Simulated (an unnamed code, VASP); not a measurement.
# Nb: VASP beside the unnamed code

```
Nb
1.0
     3.31123    0.00000    0.00000
     0.00000    3.31123    0.00000
     0.00000    0.00000    3.31123
Nb
2
Direct
  0.00000 0.00000 0.00000
  0.50000 0.50000 0.50000
```

Alike in both runs: task single point; functional PBE; k mesh 10 × 10 × 10; occupations fermi-dirac, width 0.05 eV; no spin polarisation.

|  | VASP | unnamed code |
| --- | --- | --- |
| version | VASP 6.6.1 | unnamed code |
| potentials or method | VASP PAW PBE potentials, release 64 (Nb_sv), cutoff 520 eV | all-electron LAPW, scalar-relativistic |

The unnamed code gave:

```
pressure (GPa) : -0.2
```

Task: Which values does VASP return?

Result: Pressure (GPa): -0.5.

The unnamed code ran all-electron here, and VASP with PAW potentials.

Run times:

|  | VASP | unnamed code |
| --- | --- | --- |
| wall time | not given | 6.6 s |
| run on | 1 core | 2 threads |
| processor | Intel Xeon 8259CL | Arm Neoverse V1 |
| launch command | `mpirun -np 1 vasp_std > vasp.out` | `dft run input.yaml --threads 2 --pin off --max-ram 5120MiB --backend cpu --events-out ev --progress --plain --runs-dir out` |

Each run was timed once on a shared host, so it is rough. A run may also have computed things that aren't shown. The unnamed code was a development build. These times show the scale of the cost.
